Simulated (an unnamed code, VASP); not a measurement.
# B2C3: VASP beside the unnamed code

```xyz
5
Lattice="3.4740 0.0000 0.0000 -1.7370 3.0085 0.0000 0.0000 0.0000 5.7218" Properties=species:S:1:pos:R:3 pbc="T T T"
B     0.0000    2.0057    2.0899
B     0.0000    2.0057    3.6319
C     0.0000    2.0057    5.0446
C     0.0000    2.0057    0.6772
C     1.7370    1.0028    0.0000
```

Alike in both runs: functional PBE; k mesh 12 × 12 × 8; occupations gaussian, width 0.1 eV; no spin polarisation.

The unnamed code relaxed the structure, and its values are those at the end. VASP's run is a single point on that final structure, the one shown.

|  | VASP | unnamed code |
| --- | --- | --- |
| version | VASP 6.6.1 | unnamed code |
| potentials or method | VASP PAW PBE potentials, release 64 (B, C) | scalar-relativistic, plane waves, PAW |
| plane-wave cutoff (eV) | 520 | 420 |
| valence electrons in the cell | 18 | 18 |

|  | VASP | unnamed code | unnamed code less VASP |
| --- | --- | --- | --- |
| gap on the k mesh at the Fermi level (eV) | none | none | - |
| pressure (GPa) | -0.1 | 0.0 | +0.03 |
| rms of the force components (eV/Å) | 0.016 | 0.000 | -0.0159 |

A gap of «none» marks a metal or a gap that the smearing closes.

Cost of the runs:

- unnamed code: 96 s of wall time on 1 thread of an Intel Xeon at 2.5 GHz (Skylake/Cascade Lake), started by `dft run input.yaml --threads 1 --pin off --max-ram 2560MiB --backend cpu --events-out ev --progress --plain --runs-dir out`.

Each run was timed once on a shared host, so it is rough. The unnamed code's time covers its whole relaxation, of 6 steps. The unnamed code was a development build.
